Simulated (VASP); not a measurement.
# MoS2 in VASP: single point with PBEsol

Aim: the single point of MoS2 with PBEsol.

Everything below comes from runs of VASP 6.6.1. Logs are shortened: lines on timing, memory, paths and dates and some standing lists are left out, and cuts for length are marked.

## Step 1: The cell of the first run

The cell holds a sheet with vacuum, 3 atoms: a = 3.141 Å, b = 3.141 Å, c = 30.040 Å, α = 90.00°, β = 90.00°, γ = 120.00°.

## Step 2: Single point, PBEsol

The input, INCAR:

```
SYSTEM = MoS2
  PREC = Accurate
  ENCUT = 400
  EDIFF = 1E-6
  ISMEAR = 0
  SIGMA = 0.03
  LREAL = .False.
  LASPH = .True.
  NELM = 120
  ALGO = Normal
  ISIF = 2
  LWAVE = .False.
  LCHARG = .False.
  LDIPOL = .True.
  IDIPOL = 3
  DIPOL = 0.5 0.5 0.285
  GGA = PS
  NBANDS = 20
  GGA_COMPAT = .False.
  NELMDL = -8
```

The input, KPOINTS:

```
Automatic mesh
0
Gamma
  12 12 1
  0 0 0
```

The input, POSCAR:

```
MoS2
1.0
    3.1406555550      0.0000000000      0.0000000000
   -1.5703277775      2.7198874951      0.0000000000
    0.0000000000      0.0000000000     30.0399999981
S Mo
2 1
Direct
    0.6666666667      0.3333333333      0.2330742858
    0.6666666667      0.3333333333      0.3368325051
    0.3333333333      0.6666666667      0.2849533955
```

Potentials or basis: VASP PAW PBE potentials, release 64 (S, Mo_sv).

On the command line:

```console
> cat potpaw_PBE.64/S/POTCAR potpaw_PBE.64/Mo_sv/POTCAR > POTCAR
> mpirun -np 1 vasp_std > vasp.out
```

OUTCAR:

```text
SYSTEM = MoS2
   PREC = Accurate
   ENCUT = 400
   EDIFF = 1E-6
   ISMEAR = 0
   LREAL = .False.
   LASPH = .True.
   NELM = 120
   ISIF = 2
   GGA = PS
   NELMDL = -8

 ion  position               nearest neighbor table
   1  0.667  0.333  0.233-   3 2.39   3 2.39   3 2.39
   2  0.667  0.333  0.337-   3 2.39   3 2.39   3 2.39
   3  0.333  0.667  0.285-   2 2.39   2 2.39   2 2.39   1 2.39   1 2.39   1 2.39

  LATTYP: Found a hexagonal cell.
 ALAT       =     3.1406555550
 C/A-ratio  =     9.5648820675

  Lattice vectors:

 A1 = (   3.1406555550,   0.0000000000,   0.0000000000)
 A2 = (  -1.5703277775,   2.7198874951,   0.0000000000)
 A3 = (   0.0000000000,   0.0000000000,  30.0399999981)

Analysis of symmetry for initial positions (statically):
=====================================================================
 Subroutine PRICEL returns:
 Original cell was already a primitive cell.

 Routine SETGRP: Setting up the symmetry group for a
 hexagonal supercell.

 Subroutine GETGRP returns: Found 12 space group operations
 (whereof  6 operations were pure point group operations)
 out of a pool of 24 trial point group operations.

The static configuration has the point symmetry C_3v.
 The point group associated with its full space group is D_3h.

Analysis of symmetry for dynamics (positions and initial velocities):
=====================================================================
 Subroutine PRICEL returns:
 Original cell was already a primitive cell.

 Routine SETGRP: Setting up the symmetry group for a
 hexagonal supercell.

 Subroutine GETGRP returns: Found 12 space group operations
 (whereof  6 operations were pure point group operations)
 out of a pool of 24 trial point group operations.

The dynamic configuration has the point symmetry C_3v.
 The point group associated with its full space group is D_3h.

 Subroutine INISYM returns: Found 12 space group operations
 (whereof  6 operations are pure point group operations),
 and found     1 'primitive' translations

----------------------------------------------------------------------------------------

                                     Primitive cell

  volume of cell :     256.6086

  direct lattice vectors                    reciprocal lattice vectors
     3.140655555  0.000000000  0.000000000     0.318404862  0.183831133  0.000000000
    -1.570327777  2.719887495  0.000000000     0.000000000  0.367662266  0.000000000
     0.000000000  0.000000000 30.039999998     0.000000000  0.000000000  0.033288948

  length of vectors
     3.140655555  3.140655555 30.039999998     0.367662266  0.367662266  0.033288948

  position of ions in fractional coordinates (direct lattice)
     0.666666667  0.333333333  0.233074286
     0.666666667  0.333333333  0.336832505
     0.333333333  0.666666667  0.284953395

  ion indices of the primitive-cell ions
   primitive index   ion index
                 1           1
                 2           2
                 3           3

----------------------------------------------------------------------------------------

 KPOINTS: Automatic mesh

Automatic generation of k-mesh.
 Grid dimensions read from file:
 generate k-points for:   12   12    1

 Generating k-lattice:

  Cartesian coordinates                     Fractional coordinates (reciprocal lattice)
     0.026533739  0.015319261  0.000000000     0.083333333 -0.000000000  0.000000000
     0.000000000  0.030638522  0.000000000     0.000000000  0.083333333  0.000000000
     0.000000000  0.000000000  0.033288948     0.000000000  0.000000000  1.000000000

  Length of vectors
     0.030638522  0.030638522  0.033288948

  Shift w.r.t. Gamma in fractional coordinates (k-lattice)
     0.000000000  0.000000000  0.000000000

 Subroutine IBZKPT returns following result:
 ===========================================

 Found     19 irreducible k-points:

 Following reciprocal coordinates:
            Coordinates               Weight
  0.000000  0.000000  0.000000      1.000000
  0.083333  0.000000  0.000000      6.000000
  0.166667  0.000000  0.000000      6.000000
  0.250000  0.000000  0.000000      6.000000
  0.333333 -0.000000  0.000000      6.000000
  0.416667  0.000000  0.000000      6.000000
[... 11 lines left out ...]
  0.333333  0.250000  0.000000     12.000000
  0.333333  0.333333  0.000000      2.000000
   k-points           NKPTS =     19   k-points in BZ     NKDIM =     19   number of bands    NBANDS=     20
   number of dos      NEDOS =    301   number of ions     NIONS =      3
   total plane-waves  NPLWV =  78400
   dimension x,y,z NGX =    20 NGY =   20 NGZ =  196
   dimension x,y,z NGXF=    40 NGYF=   40 NGZF=  392
   ions per type =               2   1
   NGX,Y,Z   is equivalent  to a cutoff of  10.59, 10.59, 10.85 a.u.
   NGXF,Y,Z  is equivalent  to a cutoff of  21.17, 21.17, 21.69 a.u.
 SYSTEM =  MoS2
   PREC   = accura    normal or accurate (medium, high low for compatibility)
   ISTART =      0    job   : 0-new  1-cont  2-samecut
   ICHARG =      2    charge: 1-file 2-atom 10-const
   ISPIN  =      1    spin polarized calculation?
   LNONCOLLINEAR =      F non collinear calculations
   LSORBIT =      F    spin-orbit coupling
   LASPH  =      T    aspherical Exc in radial PAW
   ENCUT  =  400.0 eV  29.40 Ry    5.42 a.u.   5.12  5.12 48.99*2*pi/ulx,y,z
   NELM   =    120;   NELMIN=  2; NELMDL= -8     # of ELM steps
   EDIFF  = 0.1E-05   stopping-criterion for ELM
   LREAL  =      F    real-space projection
   EDIFFG = 0.1E-04   stopping-criterion for IOM
   NSW    =      0    number of steps for IOM
   IBRION =     -1    ionic relax: 0-MD 1-quasi-New 2-CG
   NFREE  =      0    steps in history (QN), initial steepest desc. (CG)
   ISIF   =      2    stress and relaxation
   ISYM   =      2    0-nonsym 1-usesym 2-fastsym
   POTIM  = 0.5000    time-step for ionic-motion
   TEBEG  =    0.0;   TEEND  =   0.0 temperature during run
   PSTRESS=    0.0 pullay stress
   NELECT =      26.0000    total number of electrons
   NUPDOWN=      -1.0000    fix difference up-down
   EMIN   =  10.00;   EMAX   =-10.00  energy-range for DOS
   EFERMI =   0.00;   METHOD = LEGACY
   ISMEAR =     0;   SIGMA  =   0.03  broadening in eV -4-tet -1-fermi 0-gaus
   EFERMI_NEDOS =   21; number of points for ismear=-14 and -15
   IALGO  =     38    algorithm
   IMIX   =      4    mixing-type and parameters
     AMIX     =   0.40;   BMIX     =  1.00
     AMIX_MAG =   1.60;   BMIX_MAG =  1.00
  volume/ion in A,a.u.               =      85.54       577.23
  Fermi-wavevector in a.u.,A,eV,Ry     =   0.763207  1.442252  7.925184  0.582485
  Thomas-Fermi vector in A             =   1.862838
   LORBIT       =      0    0 simple, 1 ext, 2 COOP (PROOUT), +10 PAW based schemes
   GGA     = PS    functional components
   LHFCALC =     F    Hartree Fock is set to
   AEXX    =    0.0000 exact exchange contribution
   IVDW    =     0    specifies the selected vdW correction
   LEPSILON=     F    determine dielectric tensor
   LRPA    =     F    only Hartree local field effects (RPA)
 non-spin polarized calculation
 Gauss-broadening in eV      SIGMA  =   0.03
  energy-cutoff  :      400.00
  volume of cell :      256.61
 maximum number of plane-waves:      4686
   NGX = 11   NGY = 11   NGZ = 97

 dipolmoment           0.000000      0.000000     -0.000006 electrons x Angstroem

 number of electron      26.0000005 magnetization

 dipolmoment           0.000000      0.000000      0.000004 electrons x Angstroem

 Free energy of the ion-electron system (eV)
  ---------------------------------------------------
  ext. energy  EPLUGINS =         0.00000000
  ---------------------------------------------------
  free energy    TOTEN  =       -23.42293045 eV

  energy without entropy =      -23.42293045  energy(sigma->0) =      -23.42293045

 E-fermi :  -2.9691     XC(G=0):  -2.6015

 val. band max:       -3.2935162641   @ k =   0.3333   0.3333   0.0000
 cond. band min:      -1.4823338407   @ k =   0.3333   0.3333   0.0000
 fundamental gap:      1.8111824234
 Fermi energy:        -2.9690692933

 k-point     1 :       0.0000    0.0000    0.0000
  band No.  band energies     occupation
      1     -63.9872      2.00000
      2     -38.2026      2.00000
      3     -37.9382      2.00000
      4     -37.9382      2.00000
      5     -17.5146      2.00000
      6     -16.1539      2.00000
[... 12 lines left out ...]
     19       2.3489      0.00000
     20       2.7049      0.00000

 k-point     2 :       0.0833    0.0000    0.0000
  band No.  band energies     occupation
      1     -63.9842      2.00000
      2     -38.1966      2.00000
      3     -37.9678      2.00000
      4     -37.9449      2.00000
      5     -17.4048      2.00000
      6     -16.1089      2.00000
[... 12 lines left out ...]
     19       2.4887      0.00000
     20       2.8564      0.00000

 k-point     3 :       0.1667    0.0000    0.0000
  band No.  band energies     occupation
      1     -63.9759      2.00000
      2     -38.1805      2.00000
      3     -38.0490      2.00000
      4     -37.9632      2.00000
      5     -17.0920      2.00000
      6     -15.9813      2.00000
[... 12 lines left out ...]
     19       2.8977      0.00000
     20       3.2809      0.00000

 k-point     4 :       0.2500    0.0000    0.0000
  band No.  band energies     occupation
      1     -63.9645      2.00000
      2     -38.1584      2.00000
      3     -38.1582      2.00000
      4     -37.9883      2.00000
      5     -16.6274      2.00000
      6     -15.7932      2.00000
[... 314 lines left out ...]
 k-point    18 :       0.3333    0.2500    0.0000
  band No.  band energies     occupation
      1     -63.9375      2.00000
      2     -38.2969      2.00000
      3     -38.1641      2.00000
      4     -38.1058      2.00000
      5     -15.2741      2.00000
      6     -15.2188      2.00000
[... 12 lines left out ...]
     19       5.0016      0.00000
     20       6.0875      0.00000

 k-point    19 :       0.3333    0.3333    0.0000
  band No.  band energies     occupation
      1     -63.9360      2.00000
      2     -38.2645      2.00000
      3     -38.2147      2.00000
      4     -38.1028      2.00000
      5     -15.1873      2.00000
      6     -15.1732      2.00000
[... 12 lines left out ...]
     19       4.3406      0.00000
     20       6.3811      0.00000

------------------------ aborting loop because EDIFF is reached ----------------------------------------

 vacuum level on the upper side and lower side of the slab       (xc-potential included)        -0.007        -0.007

  FORCE on cell =-STRESS in cart. coord.  units (eV):
  Direction    XX          YY          ZZ          XY          YZ          ZX
  --------------------------------------------------------------------------------------
  -------------------------------------------------------------------------------------
  Total       -0.0899971     -0.0899971     -0.1074624      0.0000000      0.0000000      0.0000000
  in kB       -0.5619115     -0.5619115     -0.6709588      0.0000000      0.0000000      0.0000000
  external PRESSURE =      -0.5982606 kB  Pullay stress =       0.0000000 kB

 VOLUME and BASIS-vectors are now :
 -----------------------------------------------------------------------------
  energy-cutoff  :      400.00
  volume of cell :      256.61
      direct lattice vectors                 reciprocal lattice vectors
     3.140655555  0.000000000  0.000000000     0.318404862  0.183831133  0.000000000
    -1.570327777  2.719887495  0.000000000     0.000000000  0.367662266  0.000000000
     0.000000000  0.000000000 30.039999998     0.000000000  0.000000000  0.033288948

 POSITION                                       TOTAL-FORCE (eV/Angst)
 -----------------------------------------------------------------------------------
      1.57033      0.90663      7.00155        -0.000000      0.000000     -0.002068
      1.57033      0.90663     10.11845        -0.000000      0.000000      0.002068
     -0.00000      1.81326      8.56000         0.000000     -0.000000      0.000000
 -----------------------------------------------------------------------------------
    total drift:                                0.000001     -0.000000      0.000065

  FREE ENERGIE OF THE ION-ELECTRON SYSTEM (eV)
  ---------------------------------------------------
  free  energy   TOTEN  =       -23.4229304500 eV

  energy  without entropy=      -23.4229304500  energy(sigma->0) =      -23.42293045

 vacuum level on the upper side and lower side of the slab         2.638         2.638
```

It took 3.4 min on 1 thread of Intel Xeon 8481C, shared host; peak memory 0.29 GiB.

Results:

| Item | Value |
| --- | --- |
| Free energy | -23.4229 eV |
| Band gap on the k mesh | 1.81 eV |

Forces in eV/Å, atoms in the order of the input:
```
S    0.000  0.000 -0.002
S    0.000  0.000  0.002
Mo   0.000  0.000  0.000
```

Levels at points of the mesh, in eV from the valence-band top:
| k point | band 10 | band 11 | band 12 | band 13 | band 14 | band 15 | band 16 | band 17 |
| --- | --- | --- | --- | --- | --- | --- | --- | --- |
| (0.00, 0.00, 0.00) | -1.86 | -1.46 | -1.46 | -0.08 | 2.90 | 2.90 | 3.17 | 3.17 |
| (0.50, 0.00, 0.00) | -3.20 | -1.93 | -0.88 | -0.66 | 2.41 | 2.92 | 3.97 | 4.49 |

Caveat: the PAW data sets were made with another functional, which shifts forces and pressure a little.
